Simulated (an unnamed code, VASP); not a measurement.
# HgTe: VASP beside the unnamed code

The input INCAR:

```
  ALGO = Normal
  EDIFF = 1E-7
  ENCUT = 520
  GGA = PE
  ISIF = 2
  ISMEAR = 0
  LASPH = T
  LCHARG = F
  LREAL = F
  LWAVE = F
  NBANDS = 26
  NELM = 100
  PREC = Accurate
  SIGMA = 0.15
```

The input KPOINTS:

```
k-points
0
Gamma
  10 10 8
```

POSCAR

```
HgTe
1.0
    2.9664296394     -3.4783879297      0.0222482223
    2.9664296394      3.4783879297      0.0222482223
    0.0440863263      0.0000000000      5.8781768394
Hg Te
2 2
Direct
    0.3319444959      0.6680555041      0.7500000000
    0.6680555041      0.3319444959      0.2500000000
    0.7707545029      0.2292454971      0.7500000000
    0.2292454971      0.7707545029      0.2500000000
```

Input for the unnamed code:

```yaml
crystal:
  lattice:
    - [2.9664296394, -3.4783879297, 0.0222482223]
    - [2.9664296394, 3.4783879297, 0.0222482223]
    - [0.0440863263, 0.0, 5.8781768394]
  atoms:
    - { symbol: Hg, position: [0.3319444959, 0.6680555041, 0.75] }
    - { symbol: Hg, position: [0.6680555041, 0.3319444959, 0.25] }
    - { symbol: Te, position: [0.7707545029, 0.2292454971, 0.75] }
    - { symbol: Te, position: [0.2292454971, 0.7707545029, 0.25] }
basis:
  ecutwfc: 420
kpoints:
  mp_grid: { grid: [10, 10, 8] }
hamiltonian:
  xc: pbe
scf:
  occupations: { method: gaussian, width: 0.15 }
output:
  forces: true
  stress: true
  eigenvalues: true
```

Change from the starting cell: strain +0.0150 x Voigt [0, 0, 0, 0, 1, 0], atoms carried along.

Alike in both runs: task single point; functional PBE; k mesh 10 × 10 × 8; occupations gaussian, width 0.15 eV; no spin polarisation.

|  | VASP | unnamed code |
| --- | --- | --- |
| version | VASP 6.6.1 | unnamed code |
| potentials or method | VASP PAW PBE potentials, release 64 (Hg, Te), cutoff 520 eV | scalar-relativistic, plane waves, PAW |
| valence electrons in the cell | 36 | 72 |

The unnamed code gave:

- gap on the k mesh at the Fermi level (eV): none
- pressure (GPa): 0.0
- traceless stress, the component that is largest in VASP (GPa): -0.21
- rms of the force components (eV/Å): 0.001

Question: Estimate VASP's values.

Answer: gap on the k mesh at the Fermi level (eV): none; pressure (GPa): 0.1; traceless stress, the component that is largest in VASP (GPa): -0.21; rms of the force components (eV/Å): 0.004.

Atom by atom the forces differ by 0.004 eV/Å (rms over components). A gap of «none» marks a metal or a gap that the smearing closes. VASP's potentials hold 36 valence electrons a cell and the unnamed code's 72, so a difference there can come from the potentials and not from the codes.

Neither program's run includes spin-orbit coupling.

How long it took:

|  | VASP | unnamed code |
| --- | --- | --- |
| wall time | not given | 20 s |
| run on | 1 core | 1 thread |
| processor | Intel Xeon 8259CL | AMD EPYC 9R45 (Zen 5) |
| launch command | `mpirun -np 1 vasp_std > vasp.out` | `dft run input.yaml --threads 1 --pin off --max-ram 2560MiB --backend cpu --events-out ev --progress --plain --runs-dir out` |

Each time is that of a single run on a host shared with other jobs, which can slow it. A run may also have computed things that aren't shown. The unnamed code was a development build.
